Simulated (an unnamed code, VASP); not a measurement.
# One calculation of BAs, two programs

INCAR

```
SYSTEM = BAs
PREC = Accurate
ENCUT = 420
EDIFF = 1E-6
ISMEAR = 0
SIGMA = 0.04
LREAL = .FALSE.
LASPH = .TRUE.
NELM = 120
ALGO = Normal
ISIF = 2
LWAVE = .FALSE.
LCHARG = .FALSE.
LDIPOL = .TRUE.
IDIPOL = 3
DIPOL = 0.5 0.5 0.332
GGA = PE
IVDW = 13
NBANDS = 11
GGA_COMPAT = .FALSE.
NELMDL = -8
```

The input KPOINTS:

```
Automatic mesh
0
G
  12 12 1
  0 0 0
```

The input POSCAR:

```
BAs
1.0
    3.3172987656      0.0000000000      0.0000000000
   -1.6586493828      2.8728650030      0.0000000000
    0.0000000000      0.0000000000     22.7800000000
B As
1 1
Direct
    0.3333333333      0.6666666667      0.3317037085
    0.6666666667      0.3333333333      0.3323146547
```

Input for the unnamed code:

```yaml
crystal:
  lattice:
    - [3.3172987656, 0.0, 0.0]
    - [-1.6586493828, 2.872865003, 0.0]
    - [0.0, 0.0, 22.78]
  atoms:
    - { symbol: B, position: [0.3333333333, 0.6666666667, 0.3317037085] }
    - { symbol: As, position: [0.6666666667, 0.3333333333, 0.3323146547] }
basis:
  ecutwfc: 420
kpoints:
  mp_grid: { grid: [12, 12, 1] }
hamiltonian:
  xc: pbe
  dispersion: d4
  pseudopotentials: { kind: paw, paw: { folder: soft_1 } }
scf:
  occupations: { method: gaussian, width: 0.04 }
  n_extra_bands: 6
  max_iter: 160
output:
  forces: true
  eigenvalues: true
  write_density: true
  write_potential: true
  elf: true
  volumetric_format: npy
efield:
  axis: 3
  dipole_correction: true
```

Alike in both runs: task single point; functional PBE; dispersion D4; k mesh 12 × 12 × 1; occupations gaussian, width 0.04 eV; no spin polarisation.

|  | VASP | unnamed code |
| --- | --- | --- |
| version | VASP 6.6.1 | unnamed code |
| potentials or method | VASP PAW PBE potentials, release 64 (B, As), cutoff 420 eV | scalar-relativistic, plane waves, PAW |
| valence electrons in the cell | 8 | 18 |

The unnamed code gave:

```
gap on the k mesh at the Fermi level (eV) : 0.72
least direct gap on the mesh (eV)         : 0.72
rms of the force components (eV/Å)        : 0.008
```

Question: Which values does VASP return?

Answer: gap on the k mesh at the Fermi level (eV): 0.70; least direct gap on the mesh (eV): 0.70; rms of the force components (eV/Å): 0.007.

Atom by atom the forces differ by 0.001 eV/Å (rms over components). VASP's potentials hold 8 valence electrons a cell and the unnamed code's 18, so a difference there can come from the potentials and not from the codes. The unnamed code's warnings: xc potential rough in thin density.

Cost of the runs:

- unnamed code: 4.5 s of wall time on 2 threads of an AMD EPYC 7R43 (Zen 3), started by `dft run input.yaml --threads 2 --pin off --max-ram 5120MiB --backend cpu --events-out ev --progress --plain --runs-dir out`.

Each run was timed once on a shared host, so it is rough. A run may also have computed things that aren't shown. The unnamed code was a development build. These times show the scale of the cost.
